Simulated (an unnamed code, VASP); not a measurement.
## Cd in VASP and in the unnamed code

Contents of INCAR:

```
SYSTEM = Cd
  PREC = Accurate
  ENCUT = 520
  EDIFF = 1E-7
  ISMEAR = -1
  SIGMA = 0.1
  LREAL = .FALSE.
  LASPH = .TRUE.
  NELM = 100
  ALGO = Normal
  ISIF = 2
  LWAVE = .FALSE.
  LCHARG = .TRUE.
  GGA = RE
  LELF = .TRUE.
  LVHAR = .TRUE.
  NBANDS = 19
```

File KPOINTS:

```
Automatic mesh
0
G
  19 19 9
  0 0 0
```

POSCAR

```
Cd
1.0
    3.0413057103      0.0000000000      0.0000000000
   -1.5206528551      2.6338480058      0.0000000000
    0.0000000000      0.0000000000      6.0217621081
Cd
2
Direct
    0.3333333333      0.6666666667      0.2500000000
    0.6666666667      0.3333333333      0.7500000000
```

Input for the unnamed code:

```yaml
crystal:
  lattice:
    - [3.0413057103, 0.0, 0.0]
    - [-1.5206528551, 2.6338480058, 0.0]
    - [0.0, 0.0, 6.0217621081]
  atoms:
    - { symbol: Cd, position: [0.3333333333, 0.6666666667, 0.25] }
    - { symbol: Cd, position: [0.6666666667, 0.3333333333, 0.75] }
hamiltonian:
  xc: revpbe
  pseudopotentials:
    kind: paw
    paw:
      Cd: "pseudopotentials/Cd.paw"
basis:
  ecutwfc: 420
  fft_grid_basis: typed
kpoints:
  mp_grid: { grid: [19, 19, 9], shift: [0, 0, 0] }
magnetization:
  spin_polarized: false
scf:
  occupations: { method: fermi_dirac, width: 0.1 }
output:
  stress: true
```

Alike in both runs: task single point; functional revPBE; k mesh 19 × 19 × 9; occupations fermi-dirac, width 0.1 eV; no spin polarisation.

```csv
,VASP,unnamed code
version,VASP 6.6.1,unnamed code
potentials or method,"VASP PAW PBE potentials, release 64 (Cd)","plane waves (420 eV) with PAW, scalar-relativistic"
plane-wave cutoff (eV),520,420
valence electrons in the cell,24,40
```

```tsv
	VASP	unnamed code	unnamed code less VASP
pressure (GPa)	0.3	0.1	-0.23
traceless stress, the component that is largest in VASP (GPa)	-0.55	-0.42	+0.123
```

VASP's potentials were made for PBE, not for revPBE. The functional is the same, so the differences come from potentials, cutoffs and numerics. VASP's potentials hold 24 valence electrons a cell and the unnamed code's 40, so a difference there can come from the potentials and not from the codes.
